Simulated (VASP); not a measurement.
Input of a VASP 6.6.1 run:

File INCAR:

```
SYSTEM = Ba
  PREC = Accurate
  ENCUT = 500
  EDIFF = 1E-6
  ISMEAR = 0
  SIGMA = 0.15
  LREAL = .FALSE.
  LASPH = .TRUE.
  NELM = 120
  ALGO = Normal
  ISIF = 2
  LWAVE = .FALSE.
  LCHARG = .FALSE.
  GGA = PS
  NBANDS = 11
  GGA_COMPAT = .FALSE.
```

The input KPOINTS:

```
regular mesh
0
G
  14 14 14
  0 0 0
```

The input POSCAR:

```
Ba
1.0
   -2.4625000000      2.4625000000      2.4625000000
    2.4625000000     -2.4625000000      2.4625000000
    2.4625000000      2.4625000000     -2.4625000000
Ba
1
Direct
    0.0000000000      0.0000000000      0.0000000000
```

Potentials or basis: VASP PAW PBE potentials, release 64 (Ba_sv).

The run is started by

```console
$ cat potpaw_PBE.64/Ba_sv/POTCAR > POTCAR
$ mpirun -np 1 vasp_std > vasp.out
```

What does it give for the band gap on the k mesh?

Zero (bands 5 and 6 overlap by 1.07 eV).

Estimate the pressure.

-0.2 GPa.

Caveat: the cell differs from its parent crystal (strain -0.015 along x and y, -0.015 along z); the PAW data sets were made with another functional, which shifts forces and pressure a little; spin-orbit coupling is left out, which moves the levels of the heavy elements.

The PBEsol single point behind this needed 31 s of wall time on one MPI rank of Intel Xeon 8481C. The host was shared, so the time is rough.
